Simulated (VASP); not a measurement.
Here is a VASP 6.6.1 calculation.

POSCAR

```
MoW3
1.0
    3.1777094917      0.0000000000      0.0000000000
    0.0000000000      3.1777094917      0.0000000000
    0.0000000000      0.0000000000      6.3566520185
Mo W
1 3
Direct
    0.0000000000      0.0000000000      0.0000000000
    0.5000000000      0.5000000000      0.2490914169
    0.0000000000      0.0000000000      0.5000000000
    0.5000000000      0.5000000000      0.7509085831
```

The input INCAR.step1:

```
SYSTEM = MoW3
PREC = Accurate
ENCUT = 550
ISMEAR = 0
SIGMA = 0.1
LREAL = .False.
LASPH = .True.
NELM = 120
NBANDS = 36
GGA = PE
ALGO = Normal
EDIFF = 1E-5
LWAVE = .True.
LCHARG = .False.
GGA_COMPAT = .False.
```

File INCAR.step2:

```
SYSTEM = MoW3
PREC = Accurate
ENCUT = 550
EDIFF = 1E-6
ISMEAR = 0
SIGMA = 0.1
LREAL = .False.
LASPH = .True.
NELM = 120
ALGO = Normal
ISIF = 2
LWAVE = .False.
LCHARG = .False.
METAGGA = R2SCAN
LMIXTAU = .True.
NBANDS = 36
ISTART = 1
GGA_COMPAT = .False.
```

KPOINTS

```
regular mesh
0
Gamma
  12 12 6
  0 0 0
```

Potentials or basis: VASP PAW PBE potentials, release 64 (Mo_sv, W_sv).

Launch:

```sh
$ cat potpaw_PBE.64/Mo_sv/POTCAR potpaw_PBE.64/W_sv/POTCAR > POTCAR
$ cp INCAR.step1 INCAR
$ mpirun -np 1 vasp_std > vasp.out
$ cp INCAR.step2 INCAR
$ mpirun -np 1 vasp_std > vasp.out
```

(1) Estimate the pressure.

(2) Estimate the band gap on the k mesh.

(3) Estimate the largest force.

## Answers

(1) -2.7 GPa.

(2) zero (bands 28 and 29 overlap by 1.25 eV).

(3) 0.023 eV/Å.

Caveat: the PAW data sets were made with another functional, which shifts forces and pressure a little; spin-orbit coupling is left out, which moves the levels of the heavy elements.

The r2SCAN single point behind this (4 atoms in its input) took 15 min of wall time on one MPI rank of virtual AMD Turin. The host was shared with other jobs.
